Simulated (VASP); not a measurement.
Wanted: the native input for a VASP 6.6.1 run.

| Quantity | Value |
| --- | --- |
| Task | relaxation of cell and atoms |
| Functional | PBE |
| Potentials or basis | VASP PAW PBE potentials, release 64 (Co, C) |
| Cutoff | 600 eV |
| k mesh | 6 × 6 × 4 |
| Occupations | gaussian, width 0.1 eV |
| Spin | no spin polarisation |
| Dipole correction | no |
| Further INCAR settings | ALGO = Normal; EDIFF = 1e-06; IBRION = 2; EDIFFG = -0.04; NSW = 90; ISIF = 3 |

The structure of Co3C2 lies in POSCAR:

```
Co3C2
1.0
    3.2018115537      0.0000000000      0.0000000000
   -1.6009057768      2.7728501436      0.0000000000
    0.0000000000      0.0000000000      4.9814986863
Co C
3 2
Direct
    0.0000000000      0.0000000000      0.0000000000
    0.3333333333      0.6666666667      0.6450000000
    0.6666666667      0.3333333333      0.3550000000
    0.3333333333      0.6666666667      0.2450000000
    0.6666666667      0.3333333333      0.7550000000
```

One way to write it, as run:

INCAR

```
ALGO     = Normal         # electronic algorithm
EDIFF    = 1E-6           # SCF threshold, eV
EDIFFG   = -0.04          # ionic threshold
ENCUT    = 600            # plane-wave cutoff, eV
GGA      = PE             # functional
IBRION   = 2              # ionic algorithm
ISIF     = 3              # what is computed and relaxed
ISMEAR   = 0              # smearing method
LASPH    = T              # aspherical terms in the spheres
LCHARG   = F              # write CHGCAR
LREAL    = F              # projectors in reciprocal space
LWAVE    = F              # write WAVECAR
NELM     = 100            # most SCF steps
NSW      = 90             # ionic steps
PREC     = Accurate       # precision mode
SIGMA    = 0.1            # smearing width, eV
```

KPOINTS

```
k-points
0
Gamma
  6 6 4
```

Potentials or basis: VASP PAW PBE potentials, release 64 (Co, C).

Command:

```sh
$ cat potpaw_PBE.64/Co/POTCAR potpaw_PBE.64/C/POTCAR > POTCAR
$ mpirun -np 1 vasp_std > vasp.out
```

Results of the run:

| Quantity | Value |
| --- | --- |
| Relaxed volume | 8.56 Å³/atom |
| Relaxed cell | a = 3.137 Å, b = 3.137 Å, c = 5.020 Å, α = 90.00°, β = 90.00°, γ = 120.00° |
| Space group after relaxing (to 0.1 Å) | P-3m1 (No. 164) |
| Energy gained by relaxing | 42.7 meV/atom |
| Ionic steps | 7 |
| Pressure after relaxing | 0.3 GPa |
| Largest force after relaxing | 0.014 eV/Å |
| Band gap on the k mesh | zero (an odd number of electrons rules out a gap without spin polarisation) |

Caveat: the k points lie up to 0.39 Å⁻¹ apart in the final cell, too coarse for converged energies and pressures of a metal; the run has no spin polarisation.

Wall time 110 s on 1 thread of Intel(R) Xeon(R) 6975P-C (Granite Rapids), on a shared host, peak memory 0.19 GiB.
